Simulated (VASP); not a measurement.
Write the native input for VASP 6.6.1 that does the following.

```yaml
Task: relaxation of cell and atoms
Functional: PBE
Potentials_or_basis: VASP PAW PBE potentials, release 64 (Ta_pv, Si, W_sv)
Cutoff: 500 eV
k_mesh: 4 × 4 × 4
Occupations: gaussian, width 0.2 eV
Spin: no spin polarisation
Dipole_correction: no
Further_INCAR_settings: ALGO = Normal; EDIFF = 1e-07; IBRION = 2; EDIFFG = -0.08; NSW = 36; ISIF = 3
```

The structure of TaSi4W lies in POSCAR:

```
TaSi4W
1.0
    0.0000000000      3.5229386300      3.5229386300
    3.5229386300      0.0000000000      3.5229386300
    3.5229386300      3.5229386300      0.0000000000
Ta Si W
1 4 1
Direct
    0.2500000000      0.2500000000      0.2500000000
    0.1228275900      0.6257241400      0.6257241400
    0.6257241400      0.1228275900      0.6257241400
    0.6257241400      0.6257241400      0.6257241400
    0.6257241400      0.6257241400      0.1228275900
    0.0000000000      0.0000000000      0.0000000000
```

The cell was generated, and may not be a known phase.

These files were run (other wordings do the same):

INCAR

```
SYSTEM = TaSi4W
  PREC = Accurate
  ENCUT = 500
  EDIFF = 1E-7
  ISMEAR = 0
  SIGMA = 0.2
  LREAL = .FALSE.
  LASPH = .TRUE.
  NELM = 120
  ALGO = Normal
  ISIF = 3
  LWAVE = .FALSE.
  LCHARG = .FALSE.
  GGA = PE
  IBRION = 2
  NSW = 36
  EDIFFG = -0.08
  GGA_COMPAT = .FALSE.
  NELMIN = 4
```

KPOINTS

```
regular mesh
0
G
  4 4 4
  0 0 0
```

Potentials or basis: VASP PAW PBE potentials, release 64 (Ta_pv, Si, W_sv).

Launch:

```bash
$ cat potpaw_PBE.64/Ta_pv/POTCAR potpaw_PBE.64/Si/POTCAR potpaw_PBE.64/W_sv/POTCAR > POTCAR
$ mpirun -np 1 vasp_std > vasp.out
```

It gave:

```
Relaxed volume                        : 13.59 Å³/atom
Relaxed cell                          : a = 4.867 Å, b = 4.867 Å, c = 4.867 Å, α = 60.00°, β = 60.00°, γ = 60.00°
Space group after relaxing (to 0.1 Å) : F-43m (No. 216)
Energy gained by relaxing             : 34.7 meV/atom
Ionic steps                           : 5
Pressure after relaxing               : 0.1 GPa
Largest force after relaxing          : 0.047 eV/Å
Band gap on the k mesh                : zero (an odd number of electrons rules out a gap without spin polarisation)
```

Caveat: the k points lie up to 0.40 Å⁻¹ apart in the final cell, too coarse for converged energies and pressures of a metal; spin-orbit coupling is left out, which moves the levels of the heavy elements; an odd number of electrons without spin polarisation forces a metal; a magnetic or distorted state may lie lower; the relaxation stopped at a loose force limit of 0.08 eV/Å, so its end isn't a converged minimum.

It took 2.6 min on 1 thread of Intel Xeon 8481C (shared host), peak memory 0.22 GiB.
